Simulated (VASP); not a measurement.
Here is a VASP 6.6.1 calculation.

Contents of INCAR:

```
SYSTEM = ZrSn3O8
PREC     = Accurate       ! precision mode
ENCUT    = 600            ! plane-wave cutoff, eV
EDIFF    = 1E-7           ! SCF threshold, eV
ISMEAR   = -1             ! smearing method
SIGMA    = 0.02           ! smearing width, eV
LREAL    = .FALSE.        ! projectors in reciprocal space
LASPH    = .TRUE.         ! aspherical terms in the spheres
NELM     = 80             ! most SCF steps
ALGO     = Normal         ! electronic algorithm
ISIF     = 3              ! what is computed and relaxed
LWAVE    = .FALSE.        ! write WAVECAR
LCHARG   = .FALSE.        ! write CHGCAR
GGA      = PE             ! functional
IBRION   = 2              ! ionic algorithm
NSW      = 80             ! ionic steps
EDIFFG   = -0.005         ! ionic threshold
KPAR     = 4
```

File KPOINTS:

```
Automatic mesh
0
G
  8 4 6
  0 0 0
```

Contents of POSCAR:

```
ZrSn3O8
1.0
    3.2960197200      0.0000000000      0.0000000000
    0.0000000000      6.5920394500      0.0000000000
    0.0000000000      0.0000000000      4.7910241600
Sn Zr O
3 1 8
Direct
    0.5000000000      0.2500000000      0.5000000000
    0.5000000000      0.7500000000      0.5000000000
    0.0000000000      0.5000000000      0.0000000000
    0.0000000000      0.0000000000      0.0000000000
    0.5000000000      0.0000000000      0.3027921200
    0.0000000000      0.2500000000      0.1972078800
    0.0000000000      0.2500000000      0.6972078800
    0.5000000000      0.0000000000      0.8027921200
    0.5000000000      0.5000000000      0.3027921200
    0.0000000000      0.7500000000      0.1972078800
    0.0000000000      0.7500000000      0.6972078800
    0.5000000000      0.5000000000      0.8027921200
```

Potentials or basis: VASP PAW PBE potentials, release 64 (Sn_d, Zr_sv, O).

Launch:

```sh
$ cat potpaw_PBE.64/Sn_d/POTCAR potpaw_PBE.64/Zr_sv/POTCAR potpaw_PBE.64/O/POTCAR > POTCAR
$ mpirun -np 4 vasp_std > vasp.out
```

(1) Predict the band gap on the k mesh.

(2) Estimate the relaxed cell.

Answers

(1) 1.46 eV (least direct gap 1.51 eV).

(2) a = 3.551 Å, b = 7.332 Å, c = 5.464 Å, α = 90.00°, β = 90.00°, γ = 90.00°.

Caveat: spin-orbit coupling is left out, which moves the levels of the heavy elements.

Cost: the PBE cell relaxation behind this (12 atoms in its input) needed 53 min of wall time on 4 MPI ranks of Intel Xeon Platinum 8488C (Sapphire Rapids). The host was shared with other jobs, which can slow a run.
